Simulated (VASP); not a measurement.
**Si6As: single point with PBE**

Si6As:

```xyz
7
Lattice="4.9272 0.0000 0.0000 -2.4636 4.2671 0.0000 0.0000 0.0000 6.9562" Properties=species:S:1:pos:R:3 pbc="T T T"
Si   -1.2274    3.5534    2.2772
Si    0.0000    1.4274    2.2772
Si    1.2274    3.5534    2.2772
Si    3.6910    0.7137    4.6790
Si    1.2362    0.7137    4.6790
Si    2.4636    2.8397    4.6790
As    0.0000    0.0000    0.0000
```

The cell was generated, and may not be a known phase.

```json
{
 "Program": "VASP 6.6.1",
 "Task": "single point",
 "Functional": "PBE",
 "Potentials or basis": "VASP PAW PBE potentials, release 64 (Si, As)",
 "Cutoff": "500 eV",
 "k mesh": "4 × 4 × 3",
 "Occupations": "gaussian, width 0.2 eV",
 "Spin": "no spin polarisation",
 "Dipole correction": "no",
 "Further INCAR settings": "ALGO = Normal; EDIFF = 1e-06; NBANDS = 24"
}
```

- Pressure: 0.1 GPa
- Largest force: 0.033 eV/Å
- Band gap on the k mesh: zero (an odd number of electrons rules out a gap without spin polarisation)

Forces in eV/Å, atoms in the order of the input:
```
Si  -0.025  0.014  0.015
Si   0.000 -0.029  0.015
Si   0.025  0.014  0.015
Si   0.025 -0.014 -0.015
Si  -0.025 -0.014 -0.015
Si   0.000  0.029 -0.015
As   0.000  0.000  0.000
```

Stress tensor (GPa, compression positive):
```
-0.03  0.00  0.00
 0.00 -0.03  0.00
 0.00  0.00  0.21
```

Levels at points of the mesh, in eV from the Fermi level:
| k point | band 11 | band 12 | band 13 | band 14 | band 15 | band 16 | band 17 | band 18 | band 19 | band 20 |
| --- | --- | --- | --- | --- | --- | --- | --- | --- | --- | --- |
| (0.00, 0.00, 0.00) | -2.36 | -2.23 | -1.74 | -1.74 | -1.33 | -1.33 | -0.97 | 1.16 | 2.71 | 2.85 |
| (0.50, 0.00, 0.00) | -2.13 | -0.92 | -0.59 | 0.61 | 0.68 | 1.07 | 1.18 | 1.90 | 2.77 | 2.80 |

Wall time 72 s on 1 thread of Intel Xeon 8481C, on a shared host, peak memory 0.24 GiB.

Caveat: the k points lie up to 0.37 Å⁻¹ apart, too coarse for converged energies and pressures of a metal; an odd number of electrons without spin polarisation forces a metal; a magnetic or distorted state may lie lower.
